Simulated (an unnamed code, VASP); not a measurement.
SnO2: VASP beside the unnamed code

```xyz
6
Lattice="-2.0055 2.0055 5.1227 2.0055 -2.0055 5.1227 2.0055 2.0055 -5.1227" Properties=species:S:1:pos:R:3 pbc="T T T"
Sn    0.0000    2.0055    2.5614
Sn    0.0000    0.0000    0.0000
O     0.0000    0.0000    7.5865
O     0.0000    2.0055    4.6404
O     0.0000    0.0000    2.0790
O     0.0000    2.0055    0.4824
```

Alike in both runs: task single point; functional PBEsol; k mesh 10 × 10 × 10; occupations gaussian, width 0.05 eV; no spin polarisation.

```csv
,VASP,unnamed code
version,VASP 6.6.1,unnamed code
potentials or method,"VASP PAW PBE potentials, release 64 (Sn_d, O)","scalar-relativistic, plane waves, PAW"
plane-wave cutoff (eV),520,420
valence electrons in the cell,52,52
```

The unnamed code gave:

- gap on the k mesh at the Fermi level (eV): 0.22
- least direct gap on the mesh (eV): 0.91
- pressure (GPa): -1.5
- traceless stress, the component that is largest in VASP (GPa): -2.86
- rms of the force components (eV/Å): 0.769

Task: What did VASP give for the same quantities?

Result: gap on the k mesh at the Fermi level (eV): 0.20; least direct gap on the mesh (eV): 0.90; pressure (GPa): -0.8; traceless stress, the component that is largest in VASP (GPa): -2.87; rms of the force components (eV/Å): 0.771.

VASP's potentials were made for PBE, not for PBEsol, and the unnamed code warns of the same on its side. Atom by atom the forces differ by 0.020 eV/Å (rms over components).

How long it took:

|  | VASP | unnamed code |
| --- | --- | --- |
| wall time | not given | 45 s |
| run on | 1 core | 2 threads |
| processor | virtual AMD Turin | Arm Neoverse N1 |
| launch command | `mpirun -np 1 vasp_std > vasp.out` | `dft run input.yaml --threads 2 --pin off --max-ram 4096MiB --backend cpu --events-out ev --progress --plain --runs-dir out` |

Each time is that of a single run on a host shared with other jobs, which can slow it. A time includes anything else that the run computed. The unnamed code was a development build. These times show the scale of the cost.
